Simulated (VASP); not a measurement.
# InAs (F-43m) in VASP: single point with LDA

Aim: the single point of InAs with LDA.

Everything below comes from runs of VASP 6.6.1. Logs are shortened: lines on timing, memory, paths and dates and some standing lists are left out, and cuts for length are marked.

## (1) The cell of the first run

Symmetry: F-43m, No. 216, cubic system. The conventional cell has a = 6.058 Å, b = 6.058 Å, c = 6.058 Å, α = 90.00°, β = 90.00°, γ = 90.00°. Within 3.5 Å of In (site symmetry -43m) lie 4 As at 2.62 Å. As (site symmetry -43m) has 4 In at 2.62 Å within 3.5 Å.

## (2) Single point, LDA

File INCAR:

```
SYSTEM = InAs
ALGO = Normal ; EDIFF = 1E-6
ENCUT = 500 ; GGA = CA
GGA_COMPAT = .FALSE. ; ISIF = 2
ISMEAR = 0 ; LASPH = .TRUE.
LCHARG = .TRUE. ; LELF = .TRUE.
LREAL = .FALSE. ; LVHAR = .TRUE.
LWAVE = .FALSE. ; NBANDS = 16
NELM = 120 ; PREC = Accurate
SIGMA = 0.01
```

File KPOINTS:

```
k-points
0
G
  10 10 10
  0 0 0
```

File POSCAR:

```
InAs
1.0
    3.0290000000     -3.0290000000      0.0000000000
    3.0290000000      3.0290000000      0.0000000000
    3.0290000000      0.0000000000      3.0290000000
In As
1 1
Direct
    0.0000000000      0.0000000000      0.0000000000
    0.7500000000      0.2500000000      0.5000000000
```

Potentials or basis: VASP PAW LDA potentials, release 64 (In_d, As).

On the command line:

```console
$ cat potpaw_LDA.64/In_d/POTCAR potpaw_LDA.64/As/POTCAR > POTCAR
$ mpirun -np 1 vasp_std > vasp.out
```

OUTCAR:

```text
SYSTEM = InAs
   EDIFF = 1E-6
   ENCUT = 500
   GGA = CA
   ISIF = 2
   ISMEAR = 0
   LASPH = .TRUE.
   LREAL = .FALSE.
   NELM = 120
   PREC = Accurate

 ion  position               nearest neighbor table
   1  0.000  0.000  0.000-   2 2.62   2 2.62   2 2.62   2 2.62
   2  0.750  0.250  0.500-   1 2.62   1 2.62   1 2.62   1 2.62

  LATTYP: Found a face centered cubic cell.
 ALAT       =     6.0580000000

  Lattice vectors:

 A1 = (   3.0290000000,   0.0000000000,   3.0290000000)
 A2 = (   0.0000000000,  -3.0290000000,   3.0290000000)
 A3 = (   3.0290000000,  -3.0290000000,   0.0000000000)

Analysis of symmetry for initial positions (statically):
=====================================================================
 Subroutine PRICEL returns:
 Original cell was already a primitive cell.

 Routine SETGRP: Setting up the symmetry group for a
 face centered cubic supercell.

 Subroutine GETGRP returns: Found 24 space group operations
 (whereof 24 operations were pure point group operations)
 out of a pool of 48 trial point group operations.

The static configuration has the point symmetry T_d .

Analysis of symmetry for dynamics (positions and initial velocities):
=====================================================================
 Subroutine PRICEL returns:
 Original cell was already a primitive cell.

 Routine SETGRP: Setting up the symmetry group for a
 face centered cubic supercell.

 Subroutine GETGRP returns: Found 24 space group operations
 (whereof 24 operations were pure point group operations)
 out of a pool of 48 trial point group operations.

The dynamic configuration has the point symmetry T_d .

 Subroutine INISYM returns: Found 24 space group operations
 (whereof 24 operations are pure point group operations),
 and found     1 'primitive' translations

----------------------------------------------------------------------------------------

                                     Primitive cell

  volume of cell :      55.5812

  direct lattice vectors                    reciprocal lattice vectors
     3.029000000 -3.029000000  0.000000000     0.165070981 -0.165070981 -0.165070981
     3.029000000  3.029000000  0.000000000     0.165070981  0.165070981 -0.165070981
     3.029000000  0.000000000  3.029000000     0.000000000  0.000000000  0.330141961

  length of vectors
     4.283652880  4.283652880  4.283652880     0.285911325  0.285911325  0.330141961

  position of ions in fractional coordinates (direct lattice)
     0.000000000  0.000000000  0.000000000
[... 78 lines left out ...]
   EDIFF  = 0.1E-05   stopping-criterion for ELM
   LREAL  =      F    real-space projection
   EDIFFG = 0.1E-04   stopping-criterion for IOM
   NSW    =      0    number of steps for IOM
   IBRION =     -1    ionic relax: 0-MD 1-quasi-New 2-CG
   NFREE  =      0    steps in history (QN), initial steepest desc. (CG)
   ISIF   =      2    stress and relaxation
   ISYM   =      2    0-nonsym 1-usesym 2-fastsym
   POTIM  = 0.5000    time-step for ionic-motion
   TEBEG  =    0.0;   TEEND  =   0.0 temperature during run
   PSTRESS=    0.0 pullay stress
   NELECT =      18.0000    total number of electrons
   NUPDOWN=      -1.0000    fix difference up-down
   EMIN   =  10.00;   EMAX   =-10.00  energy-range for DOS
   EFERMI =   0.00;   METHOD = LEGACY
   ISMEAR =     0;   SIGMA  =   0.01  broadening in eV -4-tet -1-fermi 0-gaus
   EFERMI_NEDOS =   21; number of points for ismear=-14 and -15
   IALGO  =     38    algorithm
   IMIX   =      4    mixing-type and parameters
     AMIX     =   0.40;   BMIX     =  1.00
     AMIX_MAG =   1.60;   BMIX_MAG =  1.00
  volume/ion in A,a.u.               =      27.79       187.54
  Fermi-wavevector in a.u.,A,eV,Ry     =   1.124233  2.124493 17.196406  1.263900
  Thomas-Fermi vector in A             =   2.260904
   LORBIT       =      0    0 simple, 1 ext, 2 COOP (PROOUT), +10 PAW based schemes
   GGA     = CA    functional components
   LHFCALC =     F    Hartree Fock is set to
   AEXX    =    0.0000 exact exchange contribution
   IVDW    =     0    specifies the selected vdW correction
   LEPSILON=     F    determine dielectric tensor
   LRPA    =     F    only Hartree local field effects (RPA)
 non-spin polarized calculation
 Gauss-broadening in eV      SIGMA  =   0.01
  energy-cutoff  :      500.00
  volume of cell :       55.58
 maximum number of plane-waves:      1423
   NGX = 15   NGY = 15   NGZ = 15

 number of electron      17.9999990 magnetization

 Free energy of the ion-electron system (eV)
  ---------------------------------------------------
  ext. energy  EPLUGINS =         0.00000000
  ---------------------------------------------------
  free energy    TOTEN  =        -9.02737699 eV

  energy without entropy =       -9.02736156  energy(sigma->0) =       -9.02736928

 E-fermi :   4.2844     XC(G=0):  -9.3891

 val. band max:        4.2813917165   @ k =   0.0000   0.0000   0.0000
 cond. band min:       5.0770807566   @ k =   0.5000   0.0000   0.0000
 fundamental gap:      0.7956890401
 Fermi energy:         4.2844373181

 k-point     1 :       0.0000    0.0000    0.0000
  band No.  band energies     occupation
      1     -10.0634      2.00000
      2     -10.0634      2.00000
      3     -10.0634      2.00000
      4      -9.9371      2.00000
      5      -9.9371      2.00000
      6      -7.5978      2.00000
[... 433 lines left out ...]
      3     -10.0003      2.00000
      4      -9.9515      2.00000
      5      -9.9276      2.00000
      6      -5.7025      2.00000
[... 8 lines left out ...]
     15      13.9722      0.00000
     16      16.3709      0.00000

 [... further k-points ...]

------------------------ aborting loop because EDIFF is reached ----------------------------------------

  FORCE on cell =-STRESS in cart. coord.  units (eV):
  Direction    XX          YY          ZZ          XY          YZ          ZX
  --------------------------------------------------------------------------------------
  -------------------------------------------------------------------------------------
  Total       -0.2712578     -0.2712578     -0.2712578      0.0000000     -0.0000000     -0.0000000
  in kB       -7.8192491     -7.8192491     -7.8192491      0.0000000     -0.0000000     -0.0000000
  external PRESSURE =      -7.8192491 kB  Pullay stress =       0.0000000 kB

 VOLUME and BASIS-vectors are now :
 -----------------------------------------------------------------------------
  energy-cutoff  :      500.00
  volume of cell :       55.58
      direct lattice vectors                 reciprocal lattice vectors
     3.029000000 -3.029000000  0.000000000     0.165070981 -0.165070981 -0.165070981
     3.029000000  3.029000000  0.000000000     0.165070981  0.165070981 -0.165070981
     3.029000000  0.000000000  3.029000000     0.000000000  0.000000000  0.330141961

 POSITION                                       TOTAL-FORCE (eV/Angst)
 -----------------------------------------------------------------------------------
      0.00000      0.00000      0.00000         0.000000     -0.000000      0.000000
      4.54350     -1.51450      1.51450        -0.000000      0.000000      0.000000
 -----------------------------------------------------------------------------------
    total drift:                               -0.000000      0.000000      0.000000

  FREE ENERGIE OF THE ION-ELECTRON SYSTEM (eV)
  ---------------------------------------------------
  free  energy   TOTEN  =        -9.0273769895 eV

  energy  without entropy=       -9.0273615633  energy(sigma->0) =       -9.02736928
```

stdout:

```text
POSCAR found type information on POSCAR InAs
 POSCAR found :  2 types and       2 ions
 scaLAPACK will be used
 LDA part: xc-table for (Slater(with rela. corr.)+CA(PZ))
 , standard interpolation
 POSCAR, INCAR and KPOINTS ok, starting setup
 FFT: planning ... GRIDC
 FFT: planning ... GRID_SOFT
 FFT: planning ... GRID
 WAVECAR not read
 entering main loop
```

It took 16 s on 1 thread of Intel Xeon 8481C, shared host; peak memory 0.18 GiB.

What came out:

```yaml
Free_energy: -9.0274 eV
Pressure: -0.8 GPa
Band_gap_on_the_k_mesh: zero (filled and empty bands touch)
```

Caveat: semilocal functionals underestimate gaps, and a narrow one can read as zero; spin-orbit coupling is left out, which moves the levels of the heavy elements.

The gap in the log of VASP goes by the Fermi energy; the results here count the filled bands.